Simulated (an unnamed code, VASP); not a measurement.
**GaSb3: VASP beside the unnamed code**

INCAR

```
SYSTEM = GaSb3
ALGO     = Normal         ! electronic algorithm
EDIFF    = 1E-6           ! SCF threshold, eV
ENCUT    = 520            ! plane-wave cutoff, eV
GGA      = CA             ! functional
ISIF     = 2              ! what is computed and relaxed
ISMEAR   = 0              ! smearing method
LASPH    = .True.         ! aspherical terms in the spheres
LCHARG   = .False.        ! write CHGCAR
LREAL    = .False.        ! projectors in reciprocal space
LWAVE    = .False.        ! write WAVECAR
NBANDS   = 22             ! bands
NELM     = 60             ! most SCF steps
PREC     = Accurate       ! precision mode
SIGMA    = 0.15           ! smearing width, eV
```

Contents of KPOINTS:

```
k-points
0
Gamma
  10 10 10
  0 0 0
```

File POSCAR:

```
GaSb3
1.0
    0.0000000000      3.5580453875      3.7533820793
    3.5580453875      0.0000000000      3.7533820793
    3.5580453875      3.5580453875      0.0000000000
Ga Sb
1 3
Direct
    0.0000000000      0.0000000000      0.0000000000
    0.2500000000      0.2500000000      0.2500000000
    0.7500000000      0.7500000000      0.7500000000
    0.5000000000      0.5000000000      0.5000000000
```

Input for the unnamed code:

```yaml
crystal:
  lattice:
    - [0.0, 3.5580453875, 3.7533820793]
    - [3.5580453875, 0.0, 3.7533820793]
    - [3.5580453875, 3.5580453875, 0.0]
  atoms:
    - { symbol: Ga, position: [0.0, 0.0, 0.0] }
    - { symbol: Sb, position: [0.25, 0.25, 0.25] }
    - { symbol: Sb, position: [0.75, 0.75, 0.75] }
    - { symbol: Sb, position: [0.5, 0.5, 0.5] }
basis:
  ecutwfc: 420
kpoints:
  mp_grid: { grid: [10, 10, 10] }
hamiltonian:
  xc: lda
  pseudopotentials: { kind: paw, paw: { folder: soft_1 } }
scf:
  occupations: { method: gaussian, width: 0.15 }
output:
  forces: true
  stress: true
  eigenvalues: true
```

Alike in both runs: task single point; functional LDA; k mesh 10 × 10 × 10; occupations gaussian, width 0.15 eV; no spin polarisation.

```csv
,VASP,unnamed code
version,VASP 6.6.1,unnamed code
potentials or method,"VASP PAW LDA potentials, release 64 (Ga_d, Sb), cutoff 520 eV","scalar-relativistic, plane waves, PAW"
valence electrons in the cell,28,58
```

|  | VASP | unnamed code | unnamed code less VASP |
| --- | --- | --- | --- |
| gap on the k mesh at the Fermi level (eV) | none | none | - |
| pressure (GPa) | 0.3 | 0.2 | -0.12 |
| traceless stress, the component that is largest in VASP (GPa) | -1.35 | -1.32 | +0.024 |

LDA's correlation is that of Perdew and Zunger in VASP and of Perdew and Wang (1992) in the unnamed code. A gap of «none» marks a metal or a gap that the smearing closes. VASP's potentials hold 28 valence electrons a cell and the unnamed code's 58, so a difference there can come from the potentials and not from the codes.

Neither program's run includes spin-orbit coupling.

Run times:

|  | VASP | unnamed code |
| --- | --- | --- |
| wall time | not given | 19 s |
| run on | 1 core | 2 threads |
| processor | AMD EPYC 9R45 (Zen 5) | Arm Neoverse N1 |
| launch command | `mpirun -np 1 vasp_std > vasp.out` | `dft run input.yaml --threads 2 --pin off --max-ram 4096MiB --backend cpu --events-out ev --progress --plain --runs-dir out` |

Each time is that of a single run on a shared host, so it is rough. A time includes anything else that the run computed. The unnamed code was a development build. These times show the scale of the cost.
